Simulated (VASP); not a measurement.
Input of a VASP 6.6.1 run:

The input INCAR:

```
SYSTEM = Al15CdN16
PREC     = Accurate       ! precision mode
ENCUT    = 520            ! plane-wave cutoff, eV
EDIFF    = 1E-7           ! SCF threshold, eV
ISMEAR   = 0              ! smearing method
SIGMA    = 0.01           ! smearing width, eV
LREAL    = Auto         
LASPH    = .TRUE.         ! aspherical terms in the spheres
NELM     = 150            ! most SCF steps
ALGO     = Normal         ! electronic algorithm
ISIF     = 2              ! what is computed and relaxed
LWAVE    = .FALSE.        ! write WAVECAR
LCHARG   = .FALSE.        ! write CHGCAR
ISPIN    = 2              ! spin polarisation
MAGMOM   = 0 0 0 0 0 0 0 0 0 0 0 0 0 0 0 0.07 0.38 0.01 0 0.06 0.12 0 0.01 0 0.11 0.01 0.02 0 0.01 0 0 0 ! initial moments
LORBIT   = 11             ! projections on sites
NUPDOWN  = 1.0            ! fixed moment
GGA      = PE             ! functional
NBANDS   = 94             ! bands
```

KPOINTS

```
Automatic mesh
0
Gamma
  1 1 1
  0.25 0.25 0.25
```

File POSCAR:

```
Al15CdN16
1.0
    6.2595139092      0.0000000618      0.0000000000
   -3.1297570081      5.4208980298      0.0000000000
    0.0000000000      0.0000000000     10.0348065900
Al Cd N
15 1 16
Direct
    0.3361709187      0.1657144358      0.2421363035
    0.3392734681      0.1638632994      0.7554199950
    0.1697684372      0.3339953231      0.9969943275
    0.3368802201      0.6710656018      0.2445895493
    0.1641512685      0.8306063841      0.5011003703
    0.3386022718      0.6698226147      0.7551123373
    0.1667236956      0.8325773240      1.0000423859
    0.8318668263      0.1657837245      0.2446348900
    0.6717721931      0.3381717263      0.5008399937
    0.8336478519      0.1648911953      0.7548910443
    0.6702620562      0.3363922615      1.0000067360
    0.8346967157      0.6677306023      0.2492394181
    0.6661919671      0.8373052094      0.4992976538
    0.8356941872      0.6674203391      0.7495898946
    0.6697875587      0.8334444819      1.0000299819
    0.1629460287      0.3398851647      0.5054339715
    0.3502214032      0.1516736443      0.4309160452
    0.1698073858      0.3330299735      0.1884221022
    0.3369481471      0.1660214832      0.9434595753
    0.1730045966      0.3309238902      0.7172620575
    0.3513760519      0.7052300611      0.4294319679
    0.1653169486      0.8306400404      0.1869861683
    0.3362914508      0.6719790453      0.9431357884
    0.1709764017      0.8316150330      0.6901875043
    0.7984965359      0.1519490770      0.4293379558
    0.6713488258      0.3364912555      0.1870784445
    0.8316550947      0.1674176381      0.9430938065
    0.6715278315      0.3321016215      0.6900889077
    0.8322762083      0.6701362201      0.4399636322
    0.6711807093      0.8314417921      0.1867999302
    0.8342624790      0.6686277052      0.9378796075
    0.6699591514      0.8333489514      0.6903245160
```

Potentials or basis: VASP PAW PBE potentials, release 64 (Al, Cd, N).

The run is started by

```sh
$ cat potpaw_PBE.64/Al/POTCAR potpaw_PBE.64/Cd/POTCAR potpaw_PBE.64/N/POTCAR > POTCAR
$ mpirun -np 1 vasp_std > vasp.out
```

Question: Estimate the largest force.

Answer: 0.479 eV/Å.

Question: Predict the pressure.

Answer: 5.5 GPa.

Stress tensor (GPa, compression positive):
```
 3.76 -0.49  0.50
-0.49  3.16 -0.25
 0.50 -0.25  9.53
```

Caveat: the k points lie up to 0.58 Å⁻¹ apart; the total moment is fixed, so each spin has its own Fermi level and the state may be an excited one.

Run time: the PBE single point behind this (32 atoms in its input) took 18 min of wall time on one MPI rank of Intel Xeon Platinum 8259CL (Skylake/Cascade Lake). The host was shared, so the time is rough.
